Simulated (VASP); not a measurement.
# Mg2ZnO3 (Immm) in VASP: a series of runs

The runs below take Mg2ZnO3 through relaxation of cell and atoms, single point, with PBE.

Everything below comes from runs of VASP 6.6.1. Logs are shortened: lines on timing, memory, paths and dates and some standing lists are left out, and cuts for length are marked.

## Step 1: The cell of the first run

It takes space group Immm (No. 71, orthorhombic). Conventional cell: a = 3.294 Å, b = 4.659 Å, c = 9.883 Å, α = 90.00°, β = 90.00°, γ = 90.00°. Mg (site symmetry mm2) has 6 O at 2.33 Å within 3.1 Å. Within 3.1 Å of Zn (site symmetry mmm) lie 6 O at 2.33 Å. O (site symmetry mmm) has 2 Zn at 2.33 Å and 4 Mg at 2.33 Å within 3.1 Å. Within 3.1 Å of O (site symmetry mm2) lie 4 Mg at 2.33 Å and 2 Zn at 2.33 Å.

## Step 2: Relaxation of cell and atoms, PBE

INCAR reads:

```
SYSTEM = Mg2ZnO3
ALGO = Normal
EDIFF = 1E-6
EDIFFG = -0.04
ENCUT = 600
GGA = PE
IBRION = 2
ISIF = 3
ISMEAR = 0
LASPH = .TRUE.
LCHARG = .FALSE.
LREAL = .FALSE.
LWAVE = .FALSE.
NELM = 60
NSW = 90
PREC = Accurate
SIGMA = 0.1
```

KPOINTS reads:

```
k-points
0
G
  6 6 6
  0 0 0
```

POSCAR reads:

```
Mg2ZnO3
1.0
   -1.6471772700      2.3294604300      4.9415318000
    1.6471772700     -2.3294604300      4.9415318000
    1.6471772700      2.3294604300     -4.9415318000
Mg Zn O
2 1 3
Direct
    0.1666666700      0.1666666700      0.0000000000
    0.8333333300      0.8333333300      0.0000000000
    0.5000000000      0.5000000000      0.0000000000
    0.0000000000      0.5000000000      0.5000000000
    0.6666666700      0.1666666700      0.5000000000
    0.3333333300      0.8333333300      0.5000000000
```

Potentials or basis: VASP PAW PBE potentials, release 64 (Mg, Zn, O).

Started as:

```bash
$ cat potpaw_PBE.64/Mg/POTCAR potpaw_PBE.64/Zn/POTCAR potpaw_PBE.64/O/POTCAR > POTCAR
$ mpirun -np 1 vasp_std > vasp.out
```

OUTCAR:

```text
SYSTEM = Mg2ZnO3
   EDIFF = 1E-6
   EDIFFG = -0.04
   ENCUT = 600
   GGA = PE
   IBRION = 2
   ISIF = 3
   ISMEAR = 0
   LASPH = .TRUE.
   LREAL = .FALSE.
   NELM = 60
   NSW = 90
   PREC = Accurate

 ion  position               nearest neighbor table
   1  0.167  0.167  0.000-   6 2.33   6 2.33   5 2.33   5 2.33   4 2.33   4 2.33   3 3.29   2 3.29
                             2 3.29   2 3.29   2 3.29   3 3.29   3 3.29   3 3.29   3 3.29   2 3.29
   2  0.833  0.833  0.000-   5 2.33   5 2.33   6 2.33   6 2.33   4 2.33   4 2.33   3 3.29   1 3.29
                             1 3.29   1 3.29   1 3.29   3 3.29   3 3.29   3 3.29   3 3.29   1 3.29
   3  0.500  0.500  0.000-   4 2.33   4 2.33   6 2.33   5 2.33   6 2.33   5 2.33   2 3.29   1 3.29
                             2 3.29   1 3.29   1 3.29   2 3.29   1 3.29   2 3.29   1 3.29   2 3.29
   4  0.000  0.500  0.500-   3 2.33   3 2.33   1 2.33   1 2.33   2 2.33   2 2.33
   5  0.667  0.167  0.500-   2 2.33   2 2.33   1 2.33   1 2.33   3 2.33   3 2.33
   6  0.333  0.833  0.500-   1 2.33   1 2.33   2 2.33   2 2.33   3 2.33   3 2.33

  LATTYP: Found a body centered orthorhombic cell.
 ALAT       =     3.2943545400
 B/A-ratio  =     1.4142135594
 C/A-ratio  =     2.9999999939

  Lattice vectors:

 A1 = (  -1.6471772700,   2.3294604300,   4.9415318000)
 A2 = (   1.6471772700,  -2.3294604300,   4.9415318000)
 A3 = (   1.6471772700,   2.3294604300,  -4.9415318000)

Analysis of symmetry for initial positions (statically):
=====================================================================
 Subroutine PRICEL returns:
 Original cell was already a primitive cell.

 Routine SETGRP: Setting up the symmetry group for a
 body centered orthorhombic supercell.

 Subroutine GETGRP returns: Found  8 space group operations
 (whereof  8 operations were pure point group operations)
 out of a pool of  8 trial point group operations.

The static configuration has the point symmetry D_2h.

Analysis of symmetry for dynamics (positions and initial velocities):
=====================================================================
 Subroutine PRICEL returns:
 Original cell was already a primitive cell.

 Routine SETGRP: Setting up the symmetry group for a
 body centered orthorhombic supercell.

 Subroutine GETGRP returns: Found  8 space group operations
 (whereof  8 operations were pure point group operations)
 out of a pool of  8 trial point group operations.

The dynamic configuration has the point symmetry D_2h.

 Subroutine INISYM returns: Found  8 space group operations
 (whereof  8 operations are pure point group operations),
 and found     1 'primitive' translations

----------------------------------------------------------------------------------------

                                     Primitive cell

[... 87 lines left out ...]
   NGXF,Y,Z  is equivalent  to a cutoff of  27.97, 27.97, 27.97 a.u.
 SYSTEM =  Mg2ZnO3
   PREC   = accura    normal or accurate (medium, high low for compatibility)
   ISTART =      0    job   : 0-new  1-cont  2-samecut
   ICHARG =      2    charge: 1-file 2-atom 10-const
   ISPIN  =      1    spin polarized calculation?
   LNONCOLLINEAR =      F non collinear calculations
   LSORBIT =      F    spin-orbit coupling
   LASPH  =      T    aspherical Exc in radial PAW
   ENCUT  =  600.0 eV  44.10 Ry    6.64 a.u.  11.40 11.40 11.40*2*pi/ulx,y,z
   NELM   =     60;   NELMIN=  2; NELMDL= -5     # of ELM steps
   EDIFF  = 0.1E-05   stopping-criterion for ELM
   LREAL  =      F    real-space projection
   EDIFFG = -.4E-01   stopping-criterion for IOM
   NSW    =     90    number of steps for IOM
   IBRION =      2    ionic relax: 0-MD 1-quasi-New 2-CG
   NFREE  =      1    steps in history (QN), initial steepest desc. (CG)
   ISIF   =      3    stress and relaxation
   ISYM   =      2    0-nonsym 1-usesym 2-fastsym
   POTIM  = 0.5000    time-step for ionic-motion
   TEBEG  =    0.0;   TEEND  =   0.0 temperature during run
   PSTRESS=    0.0 pullay stress
   NELECT =      34.0000    total number of electrons
   NUPDOWN=      -1.0000    fix difference up-down
   EMIN   =  10.00;   EMAX   =-10.00  energy-range for DOS
   EFERMI =   0.00;   METHOD = LEGACY
   ISMEAR =     0;   SIGMA  =   0.10  broadening in eV -4-tet -1-fermi 0-gaus
   EFERMI_NEDOS =   21; number of points for ismear=-14 and -15
   IALGO  =     38    algorithm
   IMIX   =      4    mixing-type and parameters
     AMIX     =   0.40;   BMIX     =  1.00
     AMIX_MAG =   1.60;   BMIX_MAG =  1.00
  volume/ion in A,a.u.               =      12.64        85.30
  Fermi-wavevector in a.u.,A,eV,Ry     =   1.252936  2.367705 21.359070  1.569847
  Thomas-Fermi vector in A             =   2.386812
   LORBIT       =      0    0 simple, 1 ext, 2 COOP (PROOUT), +10 PAW based schemes
   GGA     = PE    functional components
   LHFCALC =     F    Hartree Fock is set to
   AEXX    =    0.0000 exact exchange contribution
   IVDW    =     0    specifies the selected vdW correction
   LEPSILON=     F    determine dielectric tensor
   LRPA    =     F    only Hartree local field effects (RPA)
 conjugate gradient relaxation of ions
 non-spin polarized calculation
 Gauss-broadening in eV      SIGMA  =   0.10
  energy-cutoff  :      600.00
  volume of cell :       75.84
 maximum number of plane-waves:      2581
 NGX is ok and might be reduce to    48
   NGX = 23   NGY = 23   NGZ = 23

--------------------------------------- Ionic step        1  -------------------------------------------

 number of electron      34.0000000 magnetization

 Free energy of the ion-electron system (eV)
  ---------------------------------------------------
  ext. energy  EPLUGINS =         0.00000000
  ---------------------------------------------------
  free energy    TOTEN  =       -30.95204748 eV

  energy without entropy =      -30.95204748  energy(sigma->0) =      -30.95204748

 E-fermi :   1.5190     XC(G=0): -10.1250

 val. band max:        1.0791350619   @ k =   0.5000   0.5000   0.5000
 cond. band min:       2.3531937750   @ k =   0.0000   0.0000   0.0000
 fundamental gap:      1.2740587130
 Fermi energy:         1.5189643792

 k-point     1 :       0.0000    0.0000    0.0000
  band No.  band energies     occupation
      1     -15.2240      2.00000
      2     -14.4076      2.00000
      3     -14.3957      2.00000
      4      -3.7180      2.00000
      5      -3.5291      2.00000
      6      -3.5004      2.00000
[... 806 lines left out ...]
--------------------------------------- Ionic step        7  -------------------------------------------

 number of electron      34.0000002 magnetization

 Free energy of the ion-electron system (eV)
  ---------------------------------------------------
  ext. energy  EPLUGINS =         0.00000000
  ---------------------------------------------------
  free energy    TOTEN  =       -32.53561319 eV

  energy without entropy =      -32.53561319  energy(sigma->0) =      -32.53561319

 E-fermi :   3.4405     XC(G=0): -11.3567

 val. band max:        3.0152844668   @ k =   0.5000  -0.0000   0.0000
 cond. band min:       5.7216018823   @ k =   0.0000   0.0000   0.0000
 fundamental gap:      2.7063174155
 Fermi energy:         3.4405379550

 k-point     1 :       0.0000    0.0000    0.0000
  band No.  band energies     occupation
      1     -14.7387      2.00000
      2     -13.3701      2.00000
      3     -13.2156      2.00000
      4      -2.3333      2.00000
      5      -1.8532      2.00000
      6      -1.7578      2.00000
[... 600 lines left out ...]
  FREE ENERGIE OF THE ION-ELECTRON SYSTEM (eV)
  ---------------------------------------------------
  free  energy   TOTEN  =       -32.5356131896 eV

  energy  without entropy=      -32.5356131896  energy(sigma->0) =      -32.53561319

 reached required accuracy - stopping structural energy minimisation
```

Run time: 18 min. Hardware: 1 thread of Oxide Virtual Turin-like, shared host; peak memory 0.38 GiB.

What came out:

```
Free energy                           : -32.5356 eV
Relaxed volume                        : 9.75 Å³/atom
Relaxed cell                          : a = 5.231 Å, b = 5.231 Å, c = 5.231 Å, α = 146.38°, β = 131.80°, γ = 60.04°
Space group after relaxing (to 0.1 Å) : Immm (No. 71)
Energy gained by relaxing             : 263.9 meV/atom
Ionic steps                           : 7
Pressure after relaxing               : 0.4 GPa
Largest force after relaxing          : 0.009 eV/Å
Band gap on the k mesh                : 2.71 eV (least direct gap 3.32 eV)
```

Forces on the atoms (eV/Å):
```
Mg   0.000  0.000  0.009
Mg   0.000  0.000 -0.009
Zn   0.000  0.000  0.000
O    0.000  0.000  0.000
O    0.000  0.000  0.004
O    0.000  0.000 -0.004
```

The path:
```
step  energy change (eV)  largest force (eV/Å)  pressure (GPa)  volume (Å³)
   1              0.0000                0.2565          -23.26        75.84
   2             -1.5544                0.4845            3.71        57.43
   3             -1.5681                0.4582            0.19        58.65
   4             -1.5674                0.4504           -0.63        58.97
   5             -1.5809                0.1678           -0.71        58.92
   6             -1.5830                0.0310           -0.64        58.89
   7             -1.5836                0.0089            0.36        58.52
```

Final structure:
```cif
data_structure
_symmetry_space_group_name_H-M 'P 1'
_symmetry_Int_Tables_number 1
_cell_length_a 5.2308
_cell_length_b 5.2308
_cell_length_c 5.2308
_cell_angle_alpha 146.385
_cell_angle_beta 131.802
_cell_angle_gamma 60.045
_cell_volume 58.52
loop_
_atom_site_label
_atom_site_type_symbol
_atom_site_fract_x
_atom_site_fract_y
_atom_site_fract_z
_atom_site_occupancy
Mg1 Mg 0.16558 0.16558 0.00000 1
Mg2 Mg 0.83442 0.83442 0.00000 1
Zn1 Zn 0.50000 0.50000 0.00000 1
O1 O 0.00000 0.50000 0.50000 1
O2 O 0.67156 0.17156 0.50000 1
O3 O 0.32844 0.82844 0.50000 1
```

Levels at points of the mesh, in eV from the valence-band top:
```csv
k point,band 14,band 15,band 16,band 17,band 18,band 19,band 20,band 21
"(0.00, 0.00, 0.00)",-0.71,-0.64,-0.63,-0.62,2.71,8.91,9.18,9.97
"(0.50, 0.00, 0.00)",-1.33,-1.08,-0.39,0.00,6.20,6.63,7.02,11.01
"(0.00, 0.50, 0.00)",-1.91,-1.86,-1.60,-0.68,5.88,8.48,9.36,9.59
"(0.50, 0.50, 0.00)",-1.73,-1.57,-0.45,-0.14,6.58,8.14,8.95,10.30
"(0.50, 0.50, 0.50)",-1.76,-1.01,-0.97,-0.04,4.94,6.54,8.22,9.57
```

Caveat: the volume moved by over 15 % at a fixed basis, so the end points are rough. A k mesh can miss the band edges.

(Continued in part 2 of 2.)
